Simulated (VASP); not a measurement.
# NbP in VASP: notebook, part 2 of 2

VASP 6.6.1.

**3. Single point, PBE**

Contents of INCAR:

```
PREC     = Accurate       # precision mode
ENCUT    = 500            # plane-wave cutoff, eV
EDIFF    = 1E-6           # SCF threshold, eV
ISMEAR   = -5             # smearing method
SIGMA    = 0.1            # smearing width, eV
LREAL    = F              # projectors in reciprocal space
LASPH    = T              # aspherical terms in the spheres
NELM     = 120            # most SCF steps
ALGO     = Normal         # electronic algorithm
ISIF     = 2              # what is computed and relaxed
LWAVE    = F              # write WAVECAR
LCHARG   = T              # write CHGCAR
GGA      = PE             # functional
LELF     = T              # ELF
LVHAR    = T            
NBANDS   = 26             # bands
GGA_COMPAT= F
```

Contents of KPOINTS:

```
Automatic mesh
0
Gamma
  10 10 8
```

Contents of POSCAR:

```
NbP
1.0
    3.3162886790      0.0000000000      0.0000000000
   -1.6581443395      2.8719902423      0.0000000000
    0.0000000000      0.0000000000      6.7163979592
Nb P
2 2
Direct
    0.0000000000      0.0000000000      0.0000000000
    0.0000000000      0.0000000000      0.5000000000
    0.3333333333      0.6666666667      0.2500000000
    0.6666666667      0.3333333333      0.7500000000
```

Potentials or basis: VASP PAW PBE potentials, release 64 (Nb_sv, P).

Started as:

```console
$ cat potpaw_PBE.64/Nb_sv/POTCAR potpaw_PBE.64/P/POTCAR > POTCAR
$ mpirun -np 1 vasp_std > vasp.out
```

OUTCAR:

```text
PREC = Accurate
   ENCUT = 500
   EDIFF = 1E-6
   ISMEAR = -5
   LREAL = F
   LASPH = T
   NELM = 120
   ISIF = 2
   GGA = PE

 ion  position               nearest neighbor table
   1  0.000  0.000  0.000-   3 2.55   4 2.55   4 2.55   3 2.55   4 2.55   3 2.55
   2  0.000  0.000  0.500-   3 2.55   4 2.55   4 2.55   3 2.55   4 2.55   3 2.55
   3  0.333  0.667  0.250-   1 2.55   2 2.55   1 2.55   2 2.55   1 2.55   2 2.55
   4  0.667  0.333  0.750-   1 2.55   2 2.55   1 2.55   2 2.55   1 2.55   2 2.55

  LATTYP: Found a hexagonal cell.
 ALAT       =     3.3162886790
 C/A-ratio  =     2.0252754236

  Lattice vectors:

 A1 = (   3.3162886790,   0.0000000000,   0.0000000000)
 A2 = (  -1.6581443395,   2.8719902423,   0.0000000000)
 A3 = (   0.0000000000,   0.0000000000,   6.7163979592)

Analysis of symmetry for initial positions (statically):
=====================================================================
 Subroutine PRICEL returns:
 Original cell was already a primitive cell.

 Routine SETGRP: Setting up the symmetry group for a
 hexagonal supercell.

 Subroutine GETGRP returns: Found 24 space group operations
 (whereof 12 operations were pure point group operations)
 out of a pool of 24 trial point group operations.

The static configuration has the point symmetry D_3d.
 The point group associated with its full space group is D_6h.

Analysis of symmetry for dynamics (positions and initial velocities):
=====================================================================
 Subroutine PRICEL returns:
 Original cell was already a primitive cell.

 Routine SETGRP: Setting up the symmetry group for a
 hexagonal supercell.

 Subroutine GETGRP returns: Found 24 space group operations
[... 123 lines left out ...]
   EMIN   =  10.00;   EMAX   =-10.00  energy-range for DOS
   EFERMI =   0.00;   METHOD = LEGACY
   ISMEAR =    -5;   SIGMA  =   0.10  broadening in eV -4-tet -1-fermi 0-gaus
   EFERMI_NEDOS =   21; number of points for ismear=-14 and -15
   IALGO  =     38    algorithm
   IMIX   =      4    mixing-type and parameters
     AMIX     =   0.40;   BMIX     =  1.00
     AMIX_MAG =   1.60;   BMIX_MAG =  1.00
  volume/ion in A,a.u.               =      15.99       107.92
  Fermi-wavevector in a.u.,A,eV,Ry     =   1.351611  2.554175 24.855839  1.826853
  Thomas-Fermi vector in A             =   2.479019
   LORBIT       =      0    0 simple, 1 ext, 2 COOP (PROOUT), +10 PAW based schemes
   GGA     = PE    functional components
   LHFCALC =     F    Hartree Fock is set to
   AEXX    =    0.0000 exact exchange contribution
   IVDW    =     0    specifies the selected vdW correction
   LEPSILON=     F    determine dielectric tensor
   LRPA    =     F    only Hartree local field effects (RPA)
 non-spin polarized calculation
 Fermi weights with tetrahedron method with Bloechl corrections
  energy-cutoff  :      500.00
  volume of cell :       63.97
 maximum number of plane-waves:      1647
   NGX = 13   NGY = 13   NGZ = 25

 number of electron      35.9999994 magnetization

 Free energy of the ion-electron system (eV)
  ---------------------------------------------------
  ext. energy  EPLUGINS =         0.00000000
  ---------------------------------------------------
  free energy    TOTEN  =       -35.07972729 eV

  energy without entropy =      -35.07972729  energy(sigma->0) =      -35.07972729

 E-fermi :  10.7196     XC(G=0): -12.0209

 val. band max:       10.7347086641   @ k =   0.1000   0.0000   0.3750
 cond. band min:      10.7176971309   @ k =   0.1000   0.0000   0.2500
 fundamental gap:     -0.0170115333
 Fermi energy:        10.7196287022

 k-point     1 :       0.0000    0.0000    0.0000
  band No.  band energies     occupation
      1     -44.2256      2.00000
      2     -44.2078      2.00000
      3     -20.5287      2.00000
      4     -20.2459      2.00000
      5     -20.1445      2.00000
      6     -20.1445      2.00000
[... 685 lines left out ...]
     25      15.9724      0.00000
     26      16.5507      0.00000

 [... further k-points ...]

------------------------ aborting loop because EDIFF is reached ----------------------------------------

  FORCE on cell =-STRESS in cart. coord.  units (eV):
  Direction    XX          YY          ZZ          XY          YZ          ZX
  --------------------------------------------------------------------------------------
  -------------------------------------------------------------------------------------
  Total       -0.1048650     -0.1048650     -0.2944182      0.0000000      0.0000000      0.0000000
  in kB       -2.6264524     -2.6264524     -7.3740056      0.0000000      0.0000000      0.0000000
  external PRESSURE =      -4.2089701 kB  Pullay stress =       0.0000000 kB

 VOLUME and BASIS-vectors are now :
 -----------------------------------------------------------------------------
  energy-cutoff  :      500.00
  volume of cell :       63.97
      direct lattice vectors                 reciprocal lattice vectors
     3.316288679  0.000000000  0.000000000     0.301541903  0.174095299  0.000000000
    -1.658144339  2.871990242  0.000000000     0.000000000  0.348190598  0.000000000
     0.000000000  0.000000000  6.716397959     0.000000000  0.000000000  0.148889331

 POSITION                                       TOTAL-FORCE (eV/Angst)
 -----------------------------------------------------------------------------------
      0.00000      0.00000      0.00000         0.000000      0.000000      0.000000
      0.00000      0.00000      3.35820         0.000000      0.000000      0.000000
     -0.00000      1.91466      1.67910        -0.000000      0.000000      0.000000
      1.65814      0.95733      5.03730         0.000000     -0.000000     -0.000000
 -----------------------------------------------------------------------------------
    total drift:                               -0.000000      0.000000      0.000000

  FREE ENERGIE OF THE ION-ELECTRON SYSTEM (eV)
  ---------------------------------------------------
  free  energy   TOTEN  =       -35.0797272947 eV

  energy  without entropy=      -35.0797272947  energy(sigma->0) =      -35.07972729
```

OSZICAR:

```text
N       E                     dE             d eps       ncg     rms          rms(c)
DAV:   1     0.339933597201E+03    0.33993E+03   -0.18528E+04  3640   0.134E+03
DAV:   2    -0.113739306753E+02   -0.35131E+03   -0.34198E+03  4374   0.488E+02
DAV:   3    -0.360170952842E+02   -0.24643E+02   -0.24216E+02  6656   0.101E+02
DAV:   4    -0.373925874648E+02   -0.13755E+01   -0.13658E+01  5448   0.187E+01
DAV:   5    -0.374421855352E+02   -0.49598E-01   -0.49578E-01  6140   0.400E+00    0.128E+01
DAV:   6    -0.350730046657E+02    0.23692E+01   -0.91522E+00  5488   0.198E+01    0.474E+00
DAV:   7    -0.350824384849E+02   -0.94338E-02   -0.61966E-01  5390   0.440E+00    0.305E+00
DAV:   8    -0.350795063381E+02    0.29321E-02   -0.84799E-02  5778   0.183E+00    0.532E-01
DAV:   9    -0.350793669391E+02    0.13940E-03   -0.65398E-03  5660   0.448E-01    0.323E-01
DAV:  10    -0.350797674716E+02   -0.40053E-03   -0.20073E-03  4372   0.422E-01    0.806E-02
DAV:  11    -0.350797330100E+02    0.34462E-04   -0.12714E-04  5840   0.995E-02    0.223E-02
DAV:  12    -0.350797300283E+02    0.29817E-05   -0.52155E-06  4796   0.219E-02    0.115E-02
DAV:  13    -0.350797276865E+02    0.23418E-05   -0.11646E-06  2660   0.106E-02    0.364E-03
DAV:  14    -0.350797272947E+02    0.39175E-06   -0.38085E-07  2548   0.738E-03
   1 F= -.35079727E+02 E0= -.35079727E+02  d E =0.000000E+00
```

Wall time 2.6 min (1 thread of Intel Xeon 8259CL, shared host); peak memory 0.24 GiB.

Results:

| Quantity | Value |
| --- | --- |
| Free energy | -35.0797 eV |
| Pressure | -0.4 GPa |
| Band gap on the k mesh | zero (bands 18 and 19 overlap by 0.49 eV) |

Stress tensor (GPa, compression positive):
```
-0.26  0.00  0.00
 0.00 -0.26  0.00
 0.00  0.00 -0.74
```

Levels at points of the mesh, in eV from the Fermi level:
```tsv
k point	band 16	band 17	band 18	band 19	band 20	band 21
(0.00, 0.00, 0.00)	-0.58	-0.58	-0.09	-0.09	1.25	1.25
(0.50, 0.00, 0.00)	-2.55	-1.36	-0.44	0.76	2.74	2.97
(0.00, 0.00, 0.50)	-1.97	0.23	0.23	0.53	0.53	0.53
(0.50, 0.00, 0.50)	-2.42	-1.50	-1.50	2.77	2.77	2.84
```

Caveat: tetrahedron occupations give inexact forces and stress in metals.

**4. Single point, PBE**

This run uses another cell than the first one, of 15.83 Å³/atom.

Contents of INCAR:

```
PREC = Accurate
ENCUT = 500
EDIFF = 1E-6
ISMEAR = 0
SIGMA = 0.05
LREAL = False
LASPH = True
NELM = 120
ALGO = Normal
ISIF = 2
LWAVE = False
LCHARG = True
GGA = PE
LELF = True
LVHAR = True
NBANDS = 26
GGA_COMPAT = False
```

KPOINTS is that of step 3.

Edit POSCAR of step 3 so:

```diff
@@ -2,4 +2,4 @@
 1.0
-    3.3162886790      0.0000000000      0.0000000000
-   -1.6581443395      2.8719902423      0.0000000000
+    3.2831257922      0.0000000000      0.0000000000
+   -1.6415628961      2.8719902423      0.0000000000
     0.0000000000      0.0000000000      6.7163979592
```

Started as:

```console
$ cat potpaw_PBE.64/Nb_sv/POTCAR potpaw_PBE.64/P/POTCAR > POTCAR
$ mpirun -np 1 vasp_std > vasp.out
```

Wall time 5.3 min (1 thread of Intel Xeon 8259CL, shared host); peak memory 0.32 GiB.

The run converged. Its results:

- Free energy: -35.0797 eV
- Pressure: 1.3 GPa
- Largest force: 0.063 eV/Å
- Band gap on the k mesh: zero (bands 18 and 19 overlap by 0.48 eV)

Forces on the atoms (eV/Å):
```
Nb   0.000  0.000  0.000
Nb   0.000  0.000  0.000
P    0.000 -0.063  0.000
P    0.000  0.063  0.000
```

Stress tensor (GPa, compression positive):
```
1.94 0.00 0.00
0.00 0.89 0.00
0.00 0.00 1.20
```

Levels at points of the mesh, in eV from the Fermi level:
| k point | band 15 | band 16 | band 17 | band 18 | band 19 | band 20 | band 21 | band 22 |
| --- | --- | --- | --- | --- | --- | --- | --- | --- |
| (0.00, 0.00, 0.00) | -1.07 | -0.62 | -0.51 | -0.11 | -0.01 | 1.27 | 1.36 | 1.82 |
| (0.50, 0.00, 0.00) | -2.69 | -2.50 | -1.40 | -0.43 | 0.75 | 2.83 | 3.04 | 3.09 |
| (0.00, 0.50, 0.00) | -2.69 | -2.56 | -1.40 | -0.30 | 0.80 | 2.81 | 3.03 | 3.07 |
| (0.00, 0.00, 0.50) | -1.90 | -1.90 | 0.22 | 0.22 | 0.52 | 0.52 | 0.60 | 0.60 |
| (0.50, 0.00, 0.50) | -2.44 | -2.44 | -1.51 | -1.51 | 2.79 | 2.79 | 2.94 | 2.94 |
| (0.00, 0.50, 0.50) | -2.34 | -2.34 | -1.54 | -1.54 | 2.83 | 2.83 | 2.91 | 2.91 |

**5. Single point, PBE (atom 1 (Nb) moved 0.12 Å along x)**

Contents of INCAR:

```
ALGO = Normal ; EDIFF = 1E-6
ENCUT = 500 ; GGA = PE
GGA_COMPAT = False ; ISIF = 2
ISMEAR = 0 ; LASPH = True
LCHARG = False ; LREAL = False
LWAVE = False ; NBANDS = 26
NELM = 120 ; PREC = Accurate
SIGMA = 0.05
```

Contents of KPOINTS:

```
k-points
0
Gamma
  10 10 8
```

Contents of POSCAR:

```
NbP
1.0
    3.3162886790      0.0000000000      0.0000000000
   -1.6581443395      2.8719902423      0.0000000000
    0.0000000000      0.0000000000      6.7163979592
Nb P
2 2
Direct
    0.0361850284      0.0000000000      0.0000000000
    0.0000000000      0.0000000000      0.5000000000
    0.3333333333      0.6666666667      0.2500000000
    0.6666666667      0.3333333333      0.7500000000
```

Started as:

```console
$ cat potpaw_PBE.64/Nb_sv/POTCAR potpaw_PBE.64/P/POTCAR > POTCAR
$ mpirun -np 1 vasp_std > vasp.out
```

It took 7.9 min on 1 thread of Intel Xeon 8259CL, shared host; peak memory 0.4 GiB.

It converged, with:

* Free energy: -35.0123 eV
* Pressure: 0.1 GPa
* Largest force: 1.186 eV/Å
* Band gap on the k mesh: zero (bands 18 and 19 overlap by 0.42 eV)

Forces on the atoms (eV/Å):
```
Nb  -1.186  0.000  0.000
Nb   0.354  0.000  0.000
P    0.416 -0.061  0.097
P    0.416  0.061 -0.097
```

Stress tensor (GPa, compression positive):
```
-0.10  0.00  0.00
 0.00 -0.07 -0.48
 0.00 -0.48  0.45
```

Levels at points of the mesh, in eV from the Fermi level:
```csv
k point,band 14,band 15,band 16,band 17,band 18,band 19,band 20,band 21,band 22,band 23
"(0.00, 0.00, 0.00)",-2.71,-1.15,-0.57,-0.47,-0.14,-0.12,1.11,1.13,1.95,1.97
"(0.50, 0.00, 0.00)",-3.32,-2.73,-2.50,-1.36,-0.41,0.75,2.75,2.96,3.04,3.58
"(0.00, 0.50, 0.00)",-3.30,-2.69,-2.55,-1.44,-0.32,0.73,2.74,2.96,3.07,3.59
"(0.00, 0.00, 0.50)",-2.01,-1.94,-1.94,0.16,0.24,0.45,0.48,0.61,0.63,3.91
"(0.50, 0.00, 0.50)",-3.77,-2.49,-2.38,-1.53,-1.42,2.73,2.76,2.82,2.86,3.70
"(0.00, 0.50, 0.50)",-3.78,-2.50,-2.39,-1.48,-1.42,2.65,2.78,2.84,2.85,3.76
```

Caveat: the cell differs from its parent crystal (atom 1 (Nb) moved 0.12 Å along x); forces of over 1 eV/Å act on the atoms, so gaps and moduli don't describe the material at rest.

**6. Single point, PBE**

Contents of INCAR:

```
PREC = Accurate
ENCUT = 500
EDIFF = 1E-6
ISMEAR = 0
SIGMA = 0.05
LREAL = F
LASPH = T
NELM = 120
ALGO = Normal
ISIF = 2
LWAVE = F
LCHARG = T
GGA = PE
LELF = T
LVHAR = T
NBANDS = 26
GGA_COMPAT = F
```

Contents of KPOINTS:

```
regular mesh
0
Gamma
  10 10 8
```

Contents of POSCAR:

```
NbP
1.0
    3.3162886790      0.0000000000      0.0000000000
   -1.6581443395      2.8719902423      0.0430798536
    0.0000000000      0.1007459694      6.7163979592
Nb P
2 2
Direct
    0.0000000000      0.0000000000      0.0000000000
    0.0000000000      0.0000000000      0.5000000000
    0.3333333333      0.6666666667      0.2500000000
    0.6666666667      0.3333333333      0.7500000000
```

Potentials or basis: VASP PAW PBE potentials, release 64 (Nb_sv, P).

Started as:

```console
$ cat potpaw_PBE.64/Nb_sv/POTCAR potpaw_PBE.64/P/POTCAR > POTCAR
$ mpirun -np 1 vasp_std > vasp.out
```

Run time: 8.7 min. Hardware: 1 thread of Intel Xeon 8259CL, shared host; peak memory 0.4 GiB.

Results (log left out):

```
Free energy            : -35.0460 eV
Pressure               : -0.2 GPa
Largest force          : 0.022 eV/Å
Band gap on the k mesh : zero (bands 18 and 19 overlap by 0.48 eV)
```

Forces on the atoms (eV/Å):
```
Nb   0.000  0.000  0.000
Nb   0.000  0.000  0.000
P    0.000  0.022 -0.001
P    0.000 -0.022  0.001
```

Stress tensor (GPa, compression positive):
```
-0.25  0.00  0.00
 0.00 -0.06 -6.20
 0.00 -6.20 -0.15
```

Levels at points of the mesh, in eV from the Fermi level:
```tsv
k point	band 15	band 16	band 17	band 18	band 19	band 20	band 21	band 22
(0.00, 0.00, 0.00)	-1.04	-0.57	-0.57	-0.08	-0.08	1.26	1.26	1.79
(0.50, 0.00, 0.00)	-2.65	-2.54	-1.34	-0.43	0.75	2.75	2.97	3.07
(0.00, 0.50, 0.00)	-2.65	-2.53	-1.35	-0.43	0.76	2.75	2.97	3.06
(0.00, 0.00, 0.50)	-1.94	-1.94	0.24	0.24	0.47	0.48	0.60	0.61
(0.50, 0.00, 0.50)	-2.46	-2.40	-1.52	-1.44	2.74	2.79	2.85	2.86
(0.00, 0.50, 0.50)	-2.49	-2.35	-1.57	-1.41	2.72	2.82	2.84	2.86
```

**7. Overview**

```csv
cell,smearing,gap on the mesh (eV),pressure (GPa),largest force (eV/Å)
"a = 3.316, b = 3.316, c = 6.716 Å, angles 90.0, 90.0, 120.0°, 4 atoms, atomic positions A",gaussian 0.05 eV,none,0.0,1.18
"a = 3.316, b = 3.316, c = 6.716 Å, angles 90.0, 90.0, 120.0°, 4 atoms, atomic positions B",tetrahedron,none,-0.4,-
"a = 3.283, b = 3.308, c = 6.716 Å, angles 90.0, 90.0, 119.8°, 4 atoms, atomic positions B",gaussian 0.05 eV,none,1.3,0.06
"a = 3.316, b = 3.316, c = 6.716 Å, angles 90.0, 90.0, 120.0°, 4 atoms, atomic positions C",gaussian 0.05 eV,none,0.1,1.19
"a = 3.316, b = 3.317, c = 6.717 Å, angles 88.5, 90.0, 120.0°, 4 atoms, atomic positions B",gaussian 0.05 eV,none,-0.2,0.02
```

Alike in all rows: task single point; level PBE; potentials or basis VASP PAW PBE potentials, release 64 (Nb_sv, P); no spin polarisation; k mesh 10 × 10 × 8; cutoff (eV) 500.

Caveats: forces of over 1 eV/Å act on the atoms, so gaps and moduli don't describe the material at rest (at least some runs); tetrahedron occupations give inexact forces and stress in metals (at least some runs).

Total energies depend on the potentials used, so only differences within one code and one set of settings carry meaning.
